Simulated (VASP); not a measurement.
# S (P6_3/mmc) in VASP: further runs

The runs below take S through single point, relaxation of cell and atoms, with PBEsol.

Program: VASP 6.6.1. These are calculated values, not measurements. Logs are shortened: lines on timing, memory, paths and dates and some standing lists are left out, and cuts for length are marked.

**1. The cell of the first run**

Symmetry: P6_3/mmc, No. 194, hexagonal system. The conventional cell has a = 2.320 Å, b = 2.320 Å, c = 3.233 Å, α = 90.00°, β = 90.00°, γ = 120.00°. Within 2.8 Å of S (site symmetry -6m2) lie 12 S at 2.10 to 2.32 Å.

This isn't the form of S at room conditions, which is orthorhombic, of S8 rings.

**2. Single point, PBEsol**

The input, INCAR:

```
PREC = Accurate ; ENCUT = 500
EDIFF = 1E-6 ; ISMEAR = -1
SIGMA = 0.08 ; LREAL = F
LASPH = T ; NELM = 120
ALGO = Normal ; ISIF = 2
LWAVE = F ; LCHARG = F
GGA = PS ; NBANDS = 13
GGA_COMPAT = F
```

The input, KPOINTS:

```
regular mesh
0
Gamma
  19 19 10
```

The input, POSCAR:

```
S
1.0
    2.3201198630      0.0000000000      0.0000000000
   -1.1600599315      2.0092827412      0.0000000000
    0.0000000000      0.0000000000      3.2328375873
S
2
Direct
    0.3333333333      0.6666666667      0.2500000000
    0.6666666667      0.3333333333      0.7500000000
```

Potentials or basis: VASP PAW PBE potentials, release 64 (S).

The run is started by

```bash
$ cat potpaw_PBE.64/S/POTCAR > POTCAR
$ mpirun -np 1 vasp_std > vasp.out
```

OUTCAR:

```text
PREC = Accurate
   ENCUT = 500
   EDIFF = 1E-6
   ISMEAR = -1
   LREAL = F
   LASPH = T
   NELM = 120
   ISIF = 2
   GGA = PS

 ion  position               nearest neighbor table
   1  0.333  0.667  0.250-   2 2.10   2 2.10   2 2.10   2 2.10   2 2.10   2 2.10
   2  0.667  0.333  0.750-   1 2.10   1 2.10   1 2.10   1 2.10   1 2.10   1 2.10

  LATTYP: Found a hexagonal cell.
 ALAT       =     2.3201198630
 C/A-ratio  =     1.3933924875

  Lattice vectors:

 A1 = (   2.3201198630,   0.0000000000,   0.0000000000)
 A2 = (  -1.1600599315,   2.0092827412,   0.0000000000)
 A3 = (   0.0000000000,   0.0000000000,   3.2328375873)

Analysis of symmetry for initial positions (statically):
=====================================================================
 Subroutine PRICEL returns:
 Original cell was already a primitive cell.

 Routine SETGRP: Setting up the symmetry group for a
 hexagonal supercell.

 Subroutine GETGRP returns: Found 24 space group operations
 (whereof 12 operations were pure point group operations)
 out of a pool of 24 trial point group operations.

The static configuration has the point symmetry D_3d.
 The point group associated with its full space group is D_6h.

Analysis of symmetry for dynamics (positions and initial velocities):
=====================================================================
 Subroutine PRICEL returns:
 Original cell was already a primitive cell.

 Routine SETGRP: Setting up the symmetry group for a
 hexagonal supercell.

 Subroutine GETGRP returns: Found 24 space group operations
 (whereof 12 operations were pure point group operations)
 out of a pool of 24 trial point group operations.

The dynamic configuration has the point symmetry D_3d.
 The point group associated with its full space group is D_6h.

 Subroutine INISYM returns: Found 24 space group operations
 (whereof 12 operations are pure point group operations),
 and found     1 'primitive' translations

----------------------------------------------------------------------------------------

                                     Primitive cell

  volume of cell :      15.0708

  direct lattice vectors                    reciprocal lattice vectors
     2.320119863  0.000000000  0.000000000     0.431012214  0.248845018  0.000000000
    -1.160059931  2.009282741  0.000000000     0.000000000  0.497690036  0.000000000
     0.000000000  0.000000000  3.232837587     0.000000000  0.000000000  0.309325777

  length of vectors
     2.320119863  2.320119863  3.232837587     0.497690036  0.497690036  0.309325777

  position of ions in fractional coordinates (direct lattice)
     0.333333333  0.666666667  0.250000000
     0.666666667  0.333333333  0.750000000

  ion indices of the primitive-cell ions
   primitive index   ion index
                 1           1
                 2           2

----------------------------------------------------------------------------------------

 KPOINTS: regular mesh

Automatic generation of k-mesh.
 Grid dimensions read from file:
 generate k-points for:   19   19   10

 Generating k-lattice:

  Cartesian coordinates                     Fractional coordinates (reciprocal lattice)
     0.022684853  0.013097106  0.000000000     0.052631579  0.000000000  0.000000000
     0.000000000  0.026194212  0.000000000     0.000000000  0.052631579  0.000000000
     0.000000000  0.000000000  0.030932578     0.000000000  0.000000000  0.100000000

  Length of vectors
     0.026194212  0.026194212  0.030932578

  Shift w.r.t. Gamma in fractional coordinates (k-lattice)
     0.000000000  0.000000000  0.000000000

 Subroutine IBZKPT returns following result:
 ===========================================

 Found    240 irreducible k-points:

 Following reciprocal coordinates:
            Coordinates               Weight
  0.000000  0.000000  0.000000      1.000000
  0.052632  0.000000  0.000000      6.000000
  0.105263  0.000000  0.000000      6.000000
  0.157895  0.000000  0.000000      6.000000
  0.210526 -0.000000  0.000000      6.000000
  0.263158  0.000000  0.000000      6.000000
[... 16 lines left out ...]
  0.263158  0.105263  0.000000     12.000000
  0.315789  0.105263  0.000000     12.000000
 [... further k-points ...]
   k-points           NKPTS =    240   k-points in BZ     NKDIM =    240   number of bands    NBANDS=     13
   number of dos      NEDOS =    301   number of ions     NIONS =      2
   total plane-waves  NPLWV =   7776
   dimension x,y,z NGX =    18 NGY =   18 NGZ =   24
   dimension x,y,z NGXF=    36 NGYF=   36 NGZF=   48
   ions per type =               2
   NGX,Y,Z   is equivalent  to a cutoff of  12.90, 12.90, 12.34 a.u.
   NGXF,Y,Z  is equivalent  to a cutoff of  25.80, 25.80, 24.68 a.u.
 SYSTEM =  unknown system
   PREC   = accura    normal or accurate (medium, high low for compatibility)
   ISTART =      0    job   : 0-new  1-cont  2-samecut
   ICHARG =      2    charge: 1-file 2-atom 10-const
   ISPIN  =      1    spin polarized calculation?
   LNONCOLLINEAR =      F non collinear calculations
   LSORBIT =      F    spin-orbit coupling
   LASPH  =      T    aspherical Exc in radial PAW
   ENCUT  =  500.0 eV  36.75 Ry    6.06 a.u.   4.23  4.23  5.89*2*pi/ulx,y,z
   NELM   =    120;   NELMIN=  2; NELMDL= -5     # of ELM steps
   EDIFF  = 0.1E-05   stopping-criterion for ELM
   LREAL  =      F    real-space projection
   EDIFFG = 0.1E-04   stopping-criterion for IOM
   NSW    =      0    number of steps for IOM
   IBRION =     -1    ionic relax: 0-MD 1-quasi-New 2-CG
   NFREE  =      0    steps in history (QN), initial steepest desc. (CG)
   ISIF   =      2    stress and relaxation
   ISYM   =      2    0-nonsym 1-usesym 2-fastsym
   POTIM  = 0.5000    time-step for ionic-motion
   TEBEG  =    0.0;   TEEND  =   0.0 temperature during run
   PSTRESS=    0.0 pullay stress
   NELECT =      12.0000    total number of electrons
   NUPDOWN=      -1.0000    fix difference up-down
   EMIN   =  10.00;   EMAX   =-10.00  energy-range for DOS
   EFERMI =   0.00;   METHOD = LEGACY
   ISMEAR =    -1;   SIGMA  =   0.08  broadening in eV -4-tet -1-fermi 0-gaus
   EFERMI_NEDOS =   21; number of points for ismear=-14 and -15
   IALGO  =     38    algorithm
   IMIX   =      4    mixing-type and parameters
     AMIX     =   0.40;   BMIX     =  1.00
     AMIX_MAG =   1.60;   BMIX_MAG =  1.00
  volume/ion in A,a.u.               =       7.54        50.85
  Fermi-wavevector in a.u.,A,eV,Ry     =   1.517365  2.867404 31.326016  2.302397
  Thomas-Fermi vector in A             =   2.626630
   LORBIT       =      0    0 simple, 1 ext, 2 COOP (PROOUT), +10 PAW based schemes
   GGA     = PS    functional components
   LHFCALC =     F    Hartree Fock is set to
   AEXX    =    0.0000 exact exchange contribution
   IVDW    =     0    specifies the selected vdW correction
   LEPSILON=     F    determine dielectric tensor
   LRPA    =     F    only Hartree local field effects (RPA)
 non-spin polarized calculation
  energy-cutoff  :      500.00
  volume of cell :       15.07
 maximum number of plane-waves:       401
 NGX is ok and might be reduce to    18

 number of electron      11.9999997 magnetization

 Free energy of the ion-electron system (eV)
  ---------------------------------------------------
  ext. energy  EPLUGINS =         0.00000000
  ---------------------------------------------------
  free energy    TOTEN  =        -0.29105428 eV

  energy without entropy =       -0.28035771  energy(sigma->0) =       -0.28570600

 E-fermi :  22.4737     XC(G=0): -14.9506

 val. band max:       22.4578916612   @ k =   0.4737   0.0000   0.1000
 cond. band min:      22.5067908763   @ k =   0.1579   0.0526   0.3000
 fundamental gap:      0.0488992151
 Fermi energy:        22.4736666143

 k-point     1 :       0.0000    0.0000    0.0000
  band No.  band energies     occupation
      1      -5.5406      2.00000
      2       6.8537      2.00000
      3       8.5336      2.00000
      4      23.7076      0.00000
      5      23.7076      0.00000
      6      27.2822      0.00000
      7      27.2822      0.00000
      8      31.4914      0.00000
      9      35.0072      0.00000
     10      35.0771      0.00000
     11      35.8525      0.00000
     12      35.8525      0.00000
     13      36.6654      0.00000

 k-point     2 :       0.0526    0.0000    0.0000
  band No.  band energies     occupation
      1      -5.4445      2.00000
      2       6.9426      2.00000
      3       8.6275      2.00000
      4      22.6153      0.29105
      5      23.2026      0.00022
      6      27.1640      0.00000
      7      27.8584      0.00000
      8      32.0964      0.00000
      9      33.6312      0.00000
     10      34.5207      0.00000
     11      35.4347      0.00000
     12      36.3229      0.00000
     13      36.3605      0.00000

 k-point     3 :       0.1053    0.0000    0.0000
  band No.  band energies     occupation
      1      -5.1566      2.00000
      2       7.2089      2.00000
      3       8.9088      2.00000
      4      20.3572      2.00000
      5      22.2040      1.93358
      6      26.5343      0.00000
      7      28.9780      0.00000
      8      31.4474      0.00000
      9      32.2099      0.00000
     10      34.2115      0.00000
     11      34.8723      0.00000
     12      35.5105      0.00000
     13      38.1637      0.00000

 k-point     4 :       0.1579    0.0000    0.0000
  band No.  band energies     occupation
      1      -4.6777      2.00000
      2       7.6516      2.00000
      3       9.3761      2.00000
      4      17.8027      2.00000
      5      21.1643      2.00000
      6      25.6301      0.00000
      7      29.0966      0.00000
      8      29.8580      0.00000
      9      30.2421      0.00000
     10      34.5460      0.00000
     11      34.9349      0.00000
     12      35.7833      0.00000
     13      37.9616      0.00000

 k-point     5 :       0.2105   -0.0000    0.0000
  band No.  band energies     occupation
      1      -4.0092      2.00000
      2       8.2689      2.00000
      3      10.0273      2.00000
      4      15.2229      2.00000
      5      20.2173      2.00000
      6      24.7013      0.00000
      7      26.7152      0.00000
      8      28.0280      0.00000
      9      30.0496      0.00000
     10      33.6061      0.00000
     11      36.0404      0.00000
     12      37.0564      0.00000
     13      37.2144      0.00000
[... 257 lines left out ...]
 k-point    22 :       0.2105    0.1053    0.0000
  band No.  band energies     occupation
      1      -2.8690      2.00000
      2       9.3198      2.00000
      3      11.1329      2.00000
      4      12.8904      2.00000
      5      16.5248      2.00000
      6      24.2499      0.00000
      7      25.4555      0.00000
      8      27.7356      0.00000
      9      28.1286      0.00000
     10      30.0918      0.00000
     11      33.9221      0.00000
     12      39.6313      0.00000
     13      40.5805      0.00000

 k-point    23 :       0.2632    0.1053    0.0000
  band No.  band energies     occupation
      1      -1.8316      2.00000
      2      10.2698      2.00000
      3      10.5399      2.00000
      4      12.1535      2.00000
      5      15.7836      2.00000
      6      22.1684      1.95692
      7      23.5314      0.00000
      8      26.9315      0.00000
      9      27.5867      0.00000
     10      29.1815      0.00000
     11      35.9899      0.00000
     12      39.1522      0.00000
     13      40.5200      0.00000

 k-point    24 :       0.3158    0.1053    0.0000
  band No.  band energies     occupation
      1      -0.6184      2.00000
      2       8.3287      2.00000
      3      11.3653      2.00000
      4      13.3302      2.00000
      5      15.2371      2.00000
      6      20.1750      2.00000
      7      21.5515      1.99998
      8      26.3780      0.00000
      9      27.1641      0.00000
     10      28.5228      0.00000
     11      37.6743      0.00000
     12      38.7373      0.00000
     13      41.0412      0.00000

 [... further k-points ...]

------------------------ aborting loop because EDIFF is reached ----------------------------------------

  FORCE on cell =-STRESS in cart. coord.  units (eV):
  Direction    XX          YY          ZZ          XY          YZ          ZX
  --------------------------------------------------------------------------------------
  -------------------------------------------------------------------------------------
  Total       23.4269662     23.4269662     23.4401805      0.0000000      0.0000000      0.0000000
  in kB     2490.5270877   2490.5270877   2491.9319119      0.0000000      0.0000000      0.0000000
  external PRESSURE =    2490.9953625 kB  Pullay stress =       0.0000000 kB

 VOLUME and BASIS-vectors are now :
 -----------------------------------------------------------------------------
  energy-cutoff  :      500.00
  volume of cell :       15.07
      direct lattice vectors                 reciprocal lattice vectors
     2.320119863  0.000000000  0.000000000     0.431012214  0.248845018  0.000000000
    -1.160059931  2.009282741  0.000000000     0.000000000  0.497690036  0.000000000
     0.000000000  0.000000000  3.232837587     0.000000000  0.000000000  0.309325777

 POSITION                                       TOTAL-FORCE (eV/Angst)
 -----------------------------------------------------------------------------------
     -0.00000      1.33952      0.80821        -0.000000      0.000000      0.000000
      1.16006      0.66976      2.42463         0.000000     -0.000000      0.000000
 -----------------------------------------------------------------------------------
    total drift:                               -0.000000      0.000000     -0.000000

  FREE ENERGIE OF THE ION-ELECTRON SYSTEM (eV)
  ---------------------------------------------------
  free  energy   TOTEN  =        -0.2910542792 eV

  energy  without entropy=       -0.2803577146  energy(sigma->0) =       -0.28570600
```

Run time: 30 s. Hardware: 1 thread of Intel Xeon 8481C, shared host; peak memory 0.14 GiB.

What came out:

* Free energy: -0.2911 eV
* Pressure: 249.1 GPa
* Band gap on the k mesh: zero (bands 6 and 7 overlap by 10.83 eV)

Stress tensor (GPa, compression positive):
```
249.05   0.00   0.00
  0.00 249.05   0.00
  0.00   0.00 249.19
```

Levels at points of the mesh, in eV from the Fermi level:
| k point | band 3 | band 4 | band 5 | band 6 | band 7 | band 8 | band 9 | band 10 |
| --- | --- | --- | --- | --- | --- | --- | --- | --- |
| (0.00, 0.00, 0.00) | -13.94 | 1.23 | 1.23 | 4.81 | 4.81 | 9.02 | 12.53 | 12.60 |
| (0.00, 0.00, 0.50) | 0.64 | 0.64 | 3.85 | 3.85 | 3.85 | 3.85 | 9.09 | 9.09 |

Caveat: the cell stands under pressure; the PAW data sets were made with another functional, which shifts forces and pressure a little.

**3. Relaxation of cell and atoms, PBEsol, target pressure 250 GPa, at which the enthalpy is minimised**

The input, INCAR:

```
SYSTEM = S
PREC     = Accurate       ! precision mode
ENCUT    = 500            ! plane-wave cutoff, eV
EDIFF    = 1E-7           ! SCF threshold, eV
ISMEAR   = -1             ! smearing method
SIGMA    = 0.08           ! smearing width, eV
LREAL    = .False.        ! projectors in reciprocal space
LASPH    = .True.         ! aspherical terms in the spheres
NELM     = 120            ! most SCF steps
ALGO     = Normal         ! electronic algorithm
ISIF     = 3              ! what is computed and relaxed
LWAVE    = .False.        ! write WAVECAR
LCHARG   = .False.        ! write CHGCAR
GGA      = PS             ! functional
IBRION   = 2              ! ionic algorithm
NSW      = 32             ! ionic steps
EDIFFG   = -0.005         ! ionic threshold
PSTRESS  = 2500.0       
GGA_COMPAT= .False.      
NELMIN   = 4
```

The input, KPOINTS:

```
regular mesh
0
Gamma
  19 19 10
  0 0 0
```

POSCAR is that of step 2.

Potentials or basis: VASP PAW PBE potentials, release 64 (S).

The run is started by

```bash
$ cat potpaw_PBE.64/S/POTCAR > POTCAR
$ mpirun -np 1 vasp_std > vasp.out
```

It took 49 s on 1 thread of Intel Xeon 8481C, shared host; peak memory 0.14 GiB.

It converged, with:

| Item | Value |
| --- | --- |
| Free energy | -0.2634 eV |
| Relaxed volume | 7.53 Å³/atom |
| Relaxed cell | a = 2.319 Å, b = 2.319 Å, c = 3.233 Å, α = 90.00°, β = 90.00°, γ = 120.00° |
| Space group after relaxing (to 0.1 Å) | P6_3/mmc (No. 194) |
| Energy change on relaxing (the run minimises the enthalpy) | +13.8 meV/atom |
| Ionic steps | 4 |
| Pressure after relaxing | 250.0 GPa |
| Band gap on the k mesh | zero (bands 6 and 7 overlap by 10.85 eV) |

Stress tensor (GPa, compression positive):
```
250.02   0.00   0.00
  0.00 250.02   0.00
  0.00   0.00 249.95
```

Step by step:
```tsv
step	energy change (eV)	largest force (eV/Å)	pressure (GPa)	volume (Å³)
1	0.0000	0.0000	249.08	15.07
2	0.1472	0.0000	254.03	14.98
3	0.0275	0.0000	250.01	15.05
4	0.0277	0.0000	250.00	15.05
```

Final structure:
```
S
1.0
     2.31887    0.00000    0.00000
    -1.15943    2.00820    0.00000
     0.00000    0.00000    3.23251
S
2
Direct
  0.33333 0.66667 0.25000
  0.66667 0.33333 0.75000
```

Levels at points of the mesh, in eV from the Fermi level:
```
           k point  band 4  band 5  band 6  band 7  band 8  band 9
(0.00, 0.00, 0.00)    1.25    1.25    4.82    4.82    9.04   12.55
(0.00, 0.00, 0.50)    0.63    3.86    3.86    3.86    3.86    9.10
```

Caveat: the cell is relaxed towards a set pressure, so the run minimises the enthalpy, not the energy; the PAW data sets were made with another functional, which shifts forces and pressure a little.

The gap in the log of VASP goes by the Fermi energy; the results here count the filled bands.